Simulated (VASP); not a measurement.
# TePb (Fm-3m) in VASP: single point with PBE

Aim: the single point of TePb with PBE.

All numbers are computed with VASP 6.6.1; they aren't measurements. Logs are shortened: lines on timing, memory, paths and dates and some standing lists are left out, and cuts for length are marked.

## Step 1: The cell of the first run

Symmetry: Fm-3m, No. 225, cubic system. The conventional cell has a = 6.570 Å, b = 6.570 Å, c = 6.570 Å, α = 90.00°, β = 90.00°, γ = 90.00°. Within 4.3 Å of Pb (site symmetry m-3m) lie 6 Te at 3.28 Å. Te (site symmetry m-3m) has 6 Pb at 3.28 Å within 4.3 Å.

## Step 2: Single point, PBE

File INCAR:

```
ALGO     = Normal         # electronic algorithm
EDIFF    = 1E-6           # SCF threshold, eV
ENCUT    = 500            # plane-wave cutoff, eV
GGA      = PE             # functional
GGA_COMPAT= F            
ISIF     = 2              # what is computed and relaxed
ISMEAR   = 0              # smearing method
LASPH    = T              # aspherical terms in the spheres
LCHARG   = F              # write CHGCAR
LREAL    = F              # projectors in reciprocal space
LWAVE    = F              # write WAVECAR
NBANDS   = 17             # bands
NELM     = 120            # most SCF steps
PREC     = Accurate       # precision mode
SIGMA    = 0.02           # smearing width, eV
```

File KPOINTS:

```
k-points
0
Gamma
  8 8 8
```

File POSCAR:

```
TePb
1.0
    0.0000000000      3.2849855072      3.2849855072
    3.2849855072      0.0000000000      3.2849855072
    3.2849855072      3.2849855072      0.0000000000
Pb Te
1 1
Direct
    0.0000000000      0.0000000000      0.0000000000
    0.5000000000      0.5000000000      0.5000000000
```

Potentials or basis: VASP PAW PBE potentials, release 64 (Pb_d, Te).

Launch:

```bash
$ cat potpaw_PBE.64/Pb_d/POTCAR potpaw_PBE.64/Te/POTCAR > POTCAR
$ mpirun -np 1 vasp_std > vasp.out
```

OUTCAR:

```text
EDIFF = 1E-6
   ENCUT = 500
   GGA = PE
   ISIF = 2
   ISMEAR = 0
   LASPH = T
   LREAL = F
   NELM = 120
   PREC = Accurate

 ion  position               nearest neighbor table
   1  0.000  0.000  0.000-   2 3.28   2 3.28   2 3.28   2 3.28   2 3.28   2 3.28
   2  0.500  0.500  0.500-   1 3.28   1 3.28   1 3.28   1 3.28   1 3.28   1 3.28

  LATTYP: Found a face centered cubic cell.
 ALAT       =     6.5699710144

  Lattice vectors:

 A1 = (   0.0000000000,   3.2849855072,   3.2849855072)
 A2 = (   3.2849855072,   0.0000000000,   3.2849855072)
 A3 = (   3.2849855072,   3.2849855072,   0.0000000000)

Analysis of symmetry for initial positions (statically):
=====================================================================
 Subroutine PRICEL returns:
 Original cell was already a primitive cell.

 Routine SETGRP: Setting up the symmetry group for a
 face centered cubic supercell.

 Subroutine GETGRP returns: Found 48 space group operations
 (whereof 48 operations were pure point group operations)
 out of a pool of 48 trial point group operations.

The static configuration has the point symmetry O_h .

Analysis of symmetry for dynamics (positions and initial velocities):
=====================================================================
 Subroutine PRICEL returns:
 Original cell was already a primitive cell.

 Routine SETGRP: Setting up the symmetry group for a
 face centered cubic supercell.

 Subroutine GETGRP returns: Found 48 space group operations
 (whereof 48 operations were pure point group operations)
 out of a pool of 48 trial point group operations.

The dynamic configuration has the point symmetry O_h .

 Subroutine INISYM returns: Found 48 space group operations
 (whereof 48 operations are pure point group operations),
 and found     1 'primitive' translations

----------------------------------------------------------------------------------------

                                     Primitive cell

  volume of cell :      70.8974

  direct lattice vectors                    reciprocal lattice vectors
     0.000000000  3.284985507  3.284985507    -0.152207673  0.152207673  0.152207673
     3.284985507  0.000000000  3.284985507     0.152207673 -0.152207673  0.152207673
     3.284985507  3.284985507  0.000000000     0.152207673  0.152207673 -0.152207673

  length of vectors
     4.645671056  4.645671056  4.645671056     0.263631423  0.263631423  0.263631423

  position of ions in fractional coordinates (direct lattice)
     0.000000000  0.000000000  0.000000000
     0.500000000  0.500000000  0.500000000

  ion indices of the primitive-cell ions
   primitive index   ion index
                 1           1
                 2           2

----------------------------------------------------------------------------------------

 KPOINTS: k-points

Automatic generation of k-mesh.
 Grid dimensions read from file:
 generate k-points for:    8    8    8

 Generating k-lattice:

  Cartesian coordinates                     Fractional coordinates (reciprocal lattice)
    -0.019025959  0.019025959  0.019025959     0.125000000  0.000000000  0.000000000
     0.019025959 -0.019025959  0.019025959     0.000000000  0.125000000  0.000000000
     0.019025959  0.019025959 -0.019025959     0.000000000  0.000000000  0.125000000

  Length of vectors
     0.032953928  0.032953928  0.032953928

  Shift w.r.t. Gamma in fractional coordinates (k-lattice)
     0.000000000  0.000000000  0.000000000

 Subroutine IBZKPT returns following result:
 ===========================================

 Found     29 irreducible k-points:

 Following reciprocal coordinates:
            Coordinates               Weight
  0.000000  0.000000  0.000000      1.000000
  0.125000  0.000000  0.000000      8.000000
  0.250000  0.000000  0.000000      8.000000
  0.375000  0.000000  0.000000      8.000000
  0.500000  0.000000  0.000000      4.000000
  0.125000  0.125000  0.000000      6.000000
[... 16 lines left out ...]
  0.500000  0.250000  0.125000     48.000000
 -0.375000  0.250000  0.125000     24.000000
 [... further k-points ...]
   k-points           NKPTS =     29   k-points in BZ     NKDIM =     29   number of bands    NBANDS=     17
   number of dos      NEDOS =    301   number of ions     NIONS =      2
   total plane-waves  NPLWV =  46656
   dimension x,y,z NGX =    36 NGY =   36 NGZ =   36
   dimension x,y,z NGXF=    72 NGYF=   72 NGZF=   72
   ions per type =               1   1
   NGX,Y,Z   is equivalent  to a cutoff of  12.88, 12.88, 12.88 a.u.
   NGXF,Y,Z  is equivalent  to a cutoff of  25.77, 25.77, 25.77 a.u.
 SYSTEM =  unknown system
   PREC   = accura    normal or accurate (medium, high low for compatibility)
   ISTART =      0    job   : 0-new  1-cont  2-samecut
   ICHARG =      2    charge: 1-file 2-atom 10-const
   ISPIN  =      1    spin polarized calculation?
   LNONCOLLINEAR =      F non collinear calculations
   LSORBIT =      F    spin-orbit coupling
   LASPH  =      T    aspherical Exc in radial PAW
   ENCUT  =  500.0 eV  36.75 Ry    6.06 a.u.   8.47  8.47  8.47*2*pi/ulx,y,z
   NELM   =    120;   NELMIN=  2; NELMDL= -5     # of ELM steps
   EDIFF  = 0.1E-05   stopping-criterion for ELM
   LREAL  =      F    real-space projection
   EDIFFG = 0.1E-04   stopping-criterion for IOM
   NSW    =      0    number of steps for IOM
   IBRION =     -1    ionic relax: 0-MD 1-quasi-New 2-CG
   NFREE  =      0    steps in history (QN), initial steepest desc. (CG)
   ISIF   =      2    stress and relaxation
   ISYM   =      2    0-nonsym 1-usesym 2-fastsym
   POTIM  = 0.5000    time-step for ionic-motion
   TEBEG  =    0.0;   TEEND  =   0.0 temperature during run
   PSTRESS=    0.0 pullay stress
   NELECT =      20.0000    total number of electrons
   NUPDOWN=      -1.0000    fix difference up-down
   EMIN   =  10.00;   EMAX   =-10.00  energy-range for DOS
   EFERMI =   0.00;   METHOD = LEGACY
   ISMEAR =     0;   SIGMA  =   0.02  broadening in eV -4-tet -1-fermi 0-gaus
   EFERMI_NEDOS =   21; number of points for ismear=-14 and -15
   IALGO  =     38    algorithm
   IMIX   =      4    mixing-type and parameters
     AMIX     =   0.40;   BMIX     =  1.00
     AMIX_MAG =   1.60;   BMIX_MAG =  1.00
  volume/ion in A,a.u.               =      35.45       239.22
  Fermi-wavevector in a.u.,A,eV,Ry     =   1.073680  2.028960 15.684632  1.152788
  Thomas-Fermi vector in A             =   2.209486
   LORBIT       =      0    0 simple, 1 ext, 2 COOP (PROOUT), +10 PAW based schemes
   GGA     = PE    functional components
   LHFCALC =     F    Hartree Fock is set to
   AEXX    =    0.0000 exact exchange contribution
   IVDW    =     0    specifies the selected vdW correction
   LEPSILON=     F    determine dielectric tensor
   LRPA    =     F    only Hartree local field effects (RPA)
 non-spin polarized calculation
 Gauss-broadening in eV      SIGMA  =   0.02
  energy-cutoff  :      500.00
  volume of cell :       70.90
 maximum number of plane-waves:      1826
 NGX is ok and might be reduce to    36

 number of electron      19.9999999 magnetization

 Free energy of the ion-electron system (eV)
  ---------------------------------------------------
  ext. energy  EPLUGINS =         0.00000000
  ---------------------------------------------------
  free energy    TOTEN  =        -7.52302208 eV

  energy without entropy =       -7.52302208  energy(sigma->0) =       -7.52302208

 E-fermi :   5.0847     XC(G=0):  -9.0782

 val. band max:        4.9908772520   @ k =   0.5000   0.0000   0.0000
 cond. band min:       5.8239189334   @ k =   0.5000   0.0000   0.0000
 fundamental gap:      0.8330416813
 Fermi energy:         5.0847116504

 k-point     1 :       0.0000    0.0000    0.0000
  band No.  band energies     occupation
      1     -11.6505      2.00000
      2     -11.6505      2.00000
      3     -11.6449      2.00000
      4     -11.6449      2.00000
      5     -11.6449      2.00000
      6      -6.6207      2.00000
[... 9 lines left out ...]
     16      10.9065      0.00000
     17      12.4005      0.00000

 k-point     2 :       0.1250    0.0000    0.0000
  band No.  band energies     occupation
      1     -11.6519      2.00000
      2     -11.6519      2.00000
      3     -11.6445      2.00000
      4     -11.6431      2.00000
      5     -11.6431      2.00000
      6      -6.4961      2.00000
[... 9 lines left out ...]
     16      11.1874      0.00000
     17      13.3255      0.00000

 k-point     3 :       0.2500    0.0000    0.0000
  band No.  band energies     occupation
      1     -11.6561      2.00000
      2     -11.6561      2.00000
      3     -11.6437      2.00000
      4     -11.6380      2.00000
      5     -11.6380      2.00000
      6      -6.1394      2.00000
[... 9 lines left out ...]
     16      11.9582      0.00000
     17      15.0730      0.00000

 k-point     4 :       0.3750    0.0000    0.0000
  band No.  band energies     occupation
      1     -11.6604      2.00000
      2     -11.6604      2.00000
      3     -11.6429      2.00000
      4     -11.6328      2.00000
      5     -11.6328      2.00000
      6      -5.6332      2.00000
[... 9 lines left out ...]
     16      13.1411      0.00000
     17      15.4970      0.00000
[... 343 lines left out ...]
      1     -11.6671      2.00000
      2     -11.6513      2.00000
      3     -11.6457      2.00000
      4     -11.6350      2.00000
      5     -11.6337      2.00000
      6      -5.8497      2.00000
[... 9 lines left out ...]
     16      13.5752      0.00000
     17      13.9727      0.00000

 k-point    23 :       0.5000    0.2500    0.1250
  band No.  band energies     occupation
      1     -11.6712      2.00000
      2     -11.6546      2.00000
      3     -11.6426      2.00000
      4     -11.6336      2.00000
      5     -11.6304      2.00000
      6      -5.4068      2.00000
[... 9 lines left out ...]
     16      13.8962      0.00000
     17      14.9252      0.00000

 k-point    24 :      -0.3750    0.2500    0.1250
  band No.  band energies     occupation
      1     -11.6725      2.00000
      2     -11.6564      2.00000
      3     -11.6396      2.00000
      4     -11.6351      2.00000
      5     -11.6287      2.00000
      6      -5.1498      2.00000
[... 9 lines left out ...]
     16      14.7751      0.00000
     17      15.0527      0.00000

 [... further k-points ...]
[... 5 lines left out ...]
  --------------------------------------------------------------------------------------
  -------------------------------------------------------------------------------------
  Total       -0.0271607     -0.0271607     -0.0271607      0.0000000      0.0000000      0.0000000
  in kB       -0.6137929     -0.6137929     -0.6137929      0.0000000      0.0000000      0.0000000
  external PRESSURE =      -0.6137929 kB  Pullay stress =       0.0000000 kB

 VOLUME and BASIS-vectors are now :
 -----------------------------------------------------------------------------
  energy-cutoff  :      500.00
  volume of cell :       70.90
      direct lattice vectors                 reciprocal lattice vectors
     0.000000000  3.284985507  3.284985507    -0.152207673  0.152207673  0.152207673
     3.284985507  0.000000000  3.284985507     0.152207673 -0.152207673  0.152207673
     3.284985507  3.284985507  0.000000000     0.152207673  0.152207673 -0.152207673

 POSITION                                       TOTAL-FORCE (eV/Angst)
 -----------------------------------------------------------------------------------
      0.00000      0.00000      0.00000         0.000000     -0.000000      0.000000
      3.28499      3.28499      3.28499        -0.000000      0.000000      0.000000
 -----------------------------------------------------------------------------------
    total drift:                               -0.000000      0.000000      0.000000

  FREE ENERGIE OF THE ION-ELECTRON SYSTEM (eV)
  ---------------------------------------------------
  free  energy   TOTEN  =        -7.5230220791 eV

  energy  without entropy=       -7.5230220791  energy(sigma->0) =       -7.52302208
```

It took 36 s on 1 thread of Intel Xeon 8481C, shared host; peak memory 0.22 GiB.

What came out:

| Property | Result |
| --- | --- |
| Free energy | -7.5230 eV |
| Pressure | -0.1 GPa |
| Band gap on the k mesh | 0.83 eV |

Caveat: spin-orbit coupling is left out, which moves the levels of the heavy elements.
